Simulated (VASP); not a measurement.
# W in VASP: notebook

W is run at these levels: PBEsol; tasks: single point.

Everything below comes from runs of VASP 6.6.1. Logs are shortened: lines on timing, memory, paths and dates and some standing lists are left out, and cuts for length are marked.

**1. The cell of the first run**

The structure is cubic, space group Im-3m (No. 229). Conventional cell: a = 3.035 Å, b = 3.035 Å, c = 3.035 Å, α = 90.00°, β = 90.00°, γ = 90.00°. Within 3.5 Å of W (site symmetry m-3m) lie 14 W at 2.63 to 3.03 Å.

**2. Single point, PBEsol (strain -0.050 along x and y, -0.050 along z)**

Input file INCAR:

```
SYSTEM = W
ALGO = Normal
EDIFF = 1E-6
ENCUT = 500
GGA = PS
GGA_COMPAT = .False.
ISIF = 2
ISMEAR = 0
LASPH = .True.
LCHARG = .True.
LELF = .True.
LREAL = .False.
LVHAR = .True.
LWAVE = .False.
NBANDS = 13
NELM = 120
PREC = Accurate
SIGMA = 0.15
```

Input file KPOINTS:

```
k-points
0
Gamma
  20 20 20
  0 0 0
```

Input file POSCAR:

```
W
1.0
   -1.5174350000      1.5174350000      1.5174350000
    1.5174350000     -1.5174350000      1.5174350000
    1.5174350000      1.5174350000     -1.5174350000
W
1
Direct
    0.0000000000      0.0000000000      0.0000000000
```

Potentials or basis: VASP PAW PBE potentials, release 64 (W_sv).

Command:

```bash
> cat potpaw_PBE.64/W_sv/POTCAR > POTCAR
> mpirun -np 1 vasp_std > vasp.out
```

OUTCAR:

```text
SYSTEM = W
   EDIFF = 1E-6
   ENCUT = 500
   GGA = PS
   ISIF = 2
   ISMEAR = 0
   LASPH = .True.
   LREAL = .False.
   NELM = 120
   PREC = Accurate

 ion  position               nearest neighbor table
   1  0.000  0.000  0.000-

  LATTYP: Found a body centered cubic cell.
 ALAT       =     3.0348700000

  Lattice vectors:

 A1 = (  -1.5174350000,   1.5174350000,   1.5174350000)
 A2 = (   1.5174350000,  -1.5174350000,   1.5174350000)
 A3 = (   1.5174350000,   1.5174350000,  -1.5174350000)

Analysis of symmetry for initial positions (statically):
=====================================================================
 Subroutine PRICEL returns:
 Original cell was already a primitive cell.

 Routine SETGRP: Setting up the symmetry group for a
 body centered cubic supercell.

 Subroutine GETGRP returns: Found 48 space group operations
 (whereof 48 operations were pure point group operations)
 out of a pool of 48 trial point group operations.

The static configuration has the point symmetry O_h .

Analysis of symmetry for dynamics (positions and initial velocities):
=====================================================================
 Subroutine PRICEL returns:
 Original cell was already a primitive cell.

 Routine SETGRP: Setting up the symmetry group for a
 body centered cubic supercell.

 Subroutine GETGRP returns: Found 48 space group operations
 (whereof 48 operations were pure point group operations)
 out of a pool of 48 trial point group operations.

The dynamic configuration has the point symmetry O_h .

 Subroutine INISYM returns: Found 48 space group operations
 (whereof 48 operations are pure point group operations),
 and found     1 'primitive' translations

----------------------------------------------------------------------------------------

                                     Primitive cell

  volume of cell :      13.9762

  direct lattice vectors                    reciprocal lattice vectors
    -1.517435000  1.517435000  1.517435000     0.000000000  0.329503405  0.329503405
     1.517435000 -1.517435000  1.517435000     0.329503405  0.000000000  0.329503405
     1.517435000  1.517435000 -1.517435000     0.329503405  0.329503405  0.000000000

  length of vectors
     2.628274517  2.628274517  2.628274517     0.465988185  0.465988185  0.465988185

  position of ions in fractional coordinates (direct lattice)
     0.000000000  0.000000000  0.000000000

  ion indices of the primitive-cell ions
   primitive index   ion index
                 1           1

----------------------------------------------------------------------------------------

 KPOINTS: k-points

Automatic generation of k-mesh.
 Grid dimensions read from file:
 generate k-points for:   20   20   20

 Generating k-lattice:

  Cartesian coordinates                     Fractional coordinates (reciprocal lattice)
     0.000000000  0.016475170  0.016475170     0.050000000  0.000000000  0.000000000
     0.016475170  0.000000000  0.016475170     0.000000000  0.050000000  0.000000000
     0.016475170  0.016475170  0.000000000     0.000000000  0.000000000  0.050000000

  Length of vectors
     0.023299409  0.023299409  0.023299409

  Shift w.r.t. Gamma in fractional coordinates (k-lattice)
     0.000000000  0.000000000  0.000000000

 Subroutine IBZKPT returns following result:
 ===========================================

 Found    256 irreducible k-points:

 Following reciprocal coordinates:
            Coordinates               Weight
  0.000000  0.000000  0.000000      1.000000
  0.050000  0.000000  0.000000     12.000000
  0.100000  0.000000  0.000000     12.000000
  0.150000  0.000000  0.000000     12.000000
  0.200000  0.000000  0.000000     12.000000
  0.250000  0.000000  0.000000     12.000000
[... 16 lines left out ...]
  0.200000  0.100000  0.000000     48.000000
  0.250000  0.100000  0.000000     48.000000
 [... further k-points ...]
   k-points           NKPTS =    256   k-points in BZ     NKDIM =    256   number of bands    NBANDS=     13
   number of dos      NEDOS =    301   number of ions     NIONS =      1
   total plane-waves  NPLWV =   8000
   dimension x,y,z NGX =    20 NGY =   20 NGZ =   20
   dimension x,y,z NGXF=    40 NGYF=   40 NGZF=   40
   ions per type =               1
   NGX,Y,Z   is equivalent  to a cutoff of  12.65, 12.65, 12.65 a.u.
   NGXF,Y,Z  is equivalent  to a cutoff of  25.30, 25.30, 25.30 a.u.
 SYSTEM =  W
   PREC   = accura    normal or accurate (medium, high low for compatibility)
   ISTART =      0    job   : 0-new  1-cont  2-samecut
   ICHARG =      2    charge: 1-file 2-atom 10-const
   ISPIN  =      1    spin polarized calculation?
   LNONCOLLINEAR =      F non collinear calculations
   LSORBIT =      F    spin-orbit coupling
   LASPH  =      T    aspherical Exc in radial PAW
   ENCUT  =  500.0 eV  36.75 Ry    6.06 a.u.   4.79  4.79  4.79*2*pi/ulx,y,z
   NELM   =    120;   NELMIN=  2; NELMDL= -5     # of ELM steps
   EDIFF  = 0.1E-05   stopping-criterion for ELM
   LREAL  =      F    real-space projection
   EDIFFG = 0.1E-04   stopping-criterion for IOM
   NSW    =      0    number of steps for IOM
   IBRION =     -1    ionic relax: 0-MD 1-quasi-New 2-CG
   NFREE  =      0    steps in history (QN), initial steepest desc. (CG)
   ISIF   =      2    stress and relaxation
   ISYM   =      2    0-nonsym 1-usesym 2-fastsym
   POTIM  = 0.5000    time-step for ionic-motion
   TEBEG  =    0.0;   TEEND  =   0.0 temperature during run
   PSTRESS=    0.0 pullay stress
   NELECT =      14.0000    total number of electrons
   NUPDOWN=      -1.0000    fix difference up-down
   EMIN   =  10.00;   EMAX   =-10.00  energy-range for DOS
   EFERMI =   0.00;   METHOD = LEGACY
   ISMEAR =     0;   SIGMA  =   0.15  broadening in eV -4-tet -1-fermi 0-gaus
   EFERMI_NEDOS =   21; number of points for ismear=-14 and -15
   IALGO  =     38    algorithm
   IMIX   =      4    mixing-type and parameters
     AMIX     =   0.40;   BMIX     =  1.00
     AMIX_MAG =   1.60;   BMIX_MAG =  1.00
  volume/ion in A,a.u.               =      13.98        94.32
  Fermi-wavevector in a.u.,A,eV,Ry     =   1.638026  3.095420 36.506182  2.683129
  Thomas-Fermi vector in A             =   2.729067
   LORBIT       =      0    0 simple, 1 ext, 2 COOP (PROOUT), +10 PAW based schemes
   GGA     = PS    functional components
   LHFCALC =     F    Hartree Fock is set to
   AEXX    =    0.0000 exact exchange contribution
   IVDW    =     0    specifies the selected vdW correction
   LEPSILON=     F    determine dielectric tensor
   LRPA    =     F    only Hartree local field effects (RPA)
 non-spin polarized calculation
 Gauss-broadening in eV      SIGMA  =   0.15
  energy-cutoff  :      500.00
  volume of cell :       13.98
 maximum number of plane-waves:       370
   NGX =  9   NGY =  9   NGZ =  9

 number of electron      14.0000002 magnetization

 Free energy of the ion-electron system (eV)
  ---------------------------------------------------
  ext. energy  EPLUGINS =         0.00000000
  ---------------------------------------------------
  free energy    TOTEN  =       -13.56860692 eV

  energy without entropy =      -13.56386254  energy(sigma->0) =      -13.56623473

 E-fermi :  13.2891     XC(G=0): -14.4891

 val. band max:       13.2828547728   @ k =   0.4000   0.0500  -0.0000
 cond. band min:      13.2924190308   @ k =  -0.4500   0.4500   0.2000
 fundamental gap:      0.0095642580
 Fermi energy:        13.2890606058

 k-point     1 :       0.0000    0.0000    0.0000
  band No.  band energies     occupation
      1     -60.8317      2.00000
      2     -24.1506      2.00000
      3     -24.1506      2.00000
      4     -24.1506      2.00000
      5       2.8572      2.00000
      6      11.7061      2.00000
      7      11.7061      2.00000
      8      11.7061      2.00000
      9      15.7178      0.00000
     10      15.7178      0.00000
     11      27.9908      0.00000
     12      27.9908      0.00000
     13      27.9908      0.00000

 k-point     2 :       0.0500    0.0000    0.0000
  band No.  band energies     occupation
      1     -60.8261      2.00000
      2     -24.2036      2.00000
      3     -24.1665      2.00000
      4     -24.1510      2.00000
      5       3.0007      2.00000
      6      11.6153      2.00000
      7      11.6865      2.00000
      8      11.8450      2.00000
      9      15.5611      0.00000
     10      15.7163      0.00000
     11      28.1213      0.00000
     12      28.2297      0.00000
     13      28.3793      0.00000

 k-point     3 :       0.1000    0.0000    0.0000
  band No.  band energies     occupation
      1     -60.8096      2.00000
      2     -24.3555      2.00000
      3     -24.2124      2.00000
      4     -24.1523      2.00000
      5       3.4150      2.00000
      6      11.3619      2.00000
      7      11.6052      2.00000
      8      12.2580      2.00000
      9      15.2126      0.00000
     10      15.7189      0.00000
     11      28.4718      0.00000
     12      28.9265      0.00000
     13      29.4118      0.00000

 k-point     4 :       0.1500    0.0000    0.0000
  band No.  band energies     occupation
      1     -60.7840      2.00000
      2     -24.5868      2.00000
      3     -24.2832      2.00000
      4     -24.1543      2.00000
      5       4.0485      2.00000
      6      10.9935      2.00000
      7      11.4226      2.00000
      8      12.9335      1.99920
      9      14.9211      0.00000
     10      15.7434      0.00000
     11      28.8954      0.00000
     12      30.0309      0.00000
     13      30.7343      0.00000

 k-point     5 :       0.2000    0.0000    0.0000
  band No.  band energies     occupation
      1     -60.7517      2.00000
      2     -24.8695      2.00000
      3     -24.3712      2.00000
      4     -24.1569      2.00000
      5       4.8044      2.00000
      6      10.5669      2.00000
      7      11.1778      2.00000
      8      13.8520      0.00000
      9      14.8549      0.00000
     10      15.8107      0.00000
     11      29.0820      0.00000
     12      31.4810      0.00000
     13      31.7051      0.00000

 k-point     6 :       0.2500    0.0000    0.0000
  band No.  band energies     occupation
      1     -60.7156      2.00000
      2     -25.1726      2.00000
      3     -24.4672      2.00000
      4     -24.1598      2.00000
      5       5.5222      2.00000
      6      10.1340      2.00000
      7      11.0613      2.00000
      8      14.9840      0.00000
      9      15.0134      0.00000
     10      15.9357      0.00000
     11      28.6879      0.00000
     12      31.4982      0.00000
     13      33.2168      0.00000

 k-point     7 :       0.3000    0.0000    0.0000
  band No.  band energies     occupation
      1     -60.6794      2.00000
      2     -25.4658      2.00000
      3     -24.5617      2.00000
      4     -24.1628      2.00000
      5       6.0032      2.00000
      6       9.7351      2.00000
      7      11.3208      2.00000
      8      15.3038      0.00000
      9      16.1215      0.00000
     10      16.2847      0.00000
     11      27.7917      0.00000
     12      30.3319      0.00000
     13      35.1824      0.00000
[... 193 lines left out ...]
 k-point    20 :       0.4500    0.0500    0.0000
  band No.  band energies     occupation
      1     -60.5978      2.00000
      2     -26.0646      2.00000
      3     -24.7788      2.00000
      4     -24.1899      2.00000
      5       6.1330      2.00000
      6       8.9844      2.00000
      7      14.0009      0.00000
      8      15.6826      0.00000
      9      17.0163      0.00000
     10      20.6065      0.00000
     11      25.2691      0.00000
     12      26.4049      0.00000
     13      31.9489      0.00000

 k-point    21 :       0.1000    0.1000    0.0000
  band No.  band energies     occupation
      1     -60.7696      2.00000
      2     -24.7089      2.00000
      3     -24.2832      2.00000
      4     -24.2009      2.00000
      5       4.4144      2.00000
      6      10.9445      2.00000
      7      11.0842      2.00000
      8      13.4422      0.14884
      9      14.6286      0.00000
     10      15.9531      0.00000
     11      29.2214      0.00000
     12      30.5023      0.00000
     13      31.2216      0.00000

 k-point    22 :       0.1500    0.1000    0.0000
  band No.  band energies     occupation
      1     -60.7388      2.00000
      2     -24.9600      2.00000
      3     -24.3692      2.00000
      4     -24.2166      2.00000
      5       5.1560      2.00000
      6      10.5700      2.00000
      7      10.7901      2.00000
      8      14.3949      0.00000
      9      14.5246      0.00000
     10      16.1441      0.00000
     11      29.6526      0.00000
     12      30.8672      0.00000
     13      32.1777      0.00000

 k-point    23 :       0.2000    0.1000    0.0000
  band No.  band energies     occupation
      1     -60.7045      2.00000
      2     -25.2265      2.00000
      3     -24.4763      2.00000
      4     -24.2250      2.00000
      5       5.8872      2.00000
      6      10.1506      2.00000
      7      10.6441      2.00000
      8      14.5880      0.00000
      9      15.6131      0.00000
     10      16.3391      0.00000
     11      29.1483      0.00000
     12      31.0721      0.00000
     13      32.8743      0.00000

 k-point    24 :       0.2500    0.1000    0.0000
  band No.  band energies     occupation
      1     -60.6700      2.00000
      2     -25.4834      2.00000
      3     -24.5862      2.00000
      4     -24.2310      2.00000
      5       6.4005      2.00000
      6       9.7740      2.00000
      7      10.8276      2.00000
      8      14.8680      0.00000
      9      16.5147      0.00000
     10      16.9578      0.00000
     11      28.0926      0.00000
     12      30.4168      0.00000
     13      34.0734      0.00000

 [... further k-points ...]
[... 5 lines left out ...]
  --------------------------------------------------------------------------------------
  -------------------------------------------------------------------------------------
  Total        4.2640406      4.2640406      4.2640406      0.0000000      0.0000000      0.0000000
  in kB      488.8117425    488.8117425    488.8117425      0.0000000      0.0000000      0.0000000
  external PRESSURE =     488.8117425 kB  Pullay stress =       0.0000000 kB

 VOLUME and BASIS-vectors are now :
 -----------------------------------------------------------------------------
  energy-cutoff  :      500.00
  volume of cell :       13.98
      direct lattice vectors                 reciprocal lattice vectors
    -1.517435000  1.517435000  1.517435000     0.000000000  0.329503405  0.329503405
     1.517435000 -1.517435000  1.517435000     0.329503405  0.000000000  0.329503405
     1.517435000  1.517435000 -1.517435000     0.329503405  0.329503405  0.000000000

 POSITION                                       TOTAL-FORCE (eV/Angst)
 -----------------------------------------------------------------------------------
      0.00000      0.00000      0.00000         0.000000      0.000000      0.000000
 -----------------------------------------------------------------------------------
    total drift:                                0.000000     -0.000000      0.000000

  FREE ENERGIE OF THE ION-ELECTRON SYSTEM (eV)
  ---------------------------------------------------
  free  energy   TOTEN  =       -13.5686069154 eV

  energy  without entropy=      -13.5638625431  energy(sigma->0) =      -13.56623473
```

It took 45 s on 1 thread of Intel Xeon (Emerald Rapids), shared host; peak memory 0.16 GiB.

What came out:

```
Free energy            : -13.5686 eV
Pressure               : 48.9 GPa
Band gap on the k mesh : zero (bands 7 and 8 overlap by 7.63 eV)
```

Caveat: the cell differs from its parent crystal (strain -0.050 along x and y, -0.050 along z); the cell stands under pressure; the PAW data sets were made with another functional, which shifts forces and pressure a little; spin-orbit coupling is left out, which moves the levels of the heavy elements.

[end of part 1 of 2]

The gap in the log of VASP goes by the Fermi energy; the results here count the filled bands.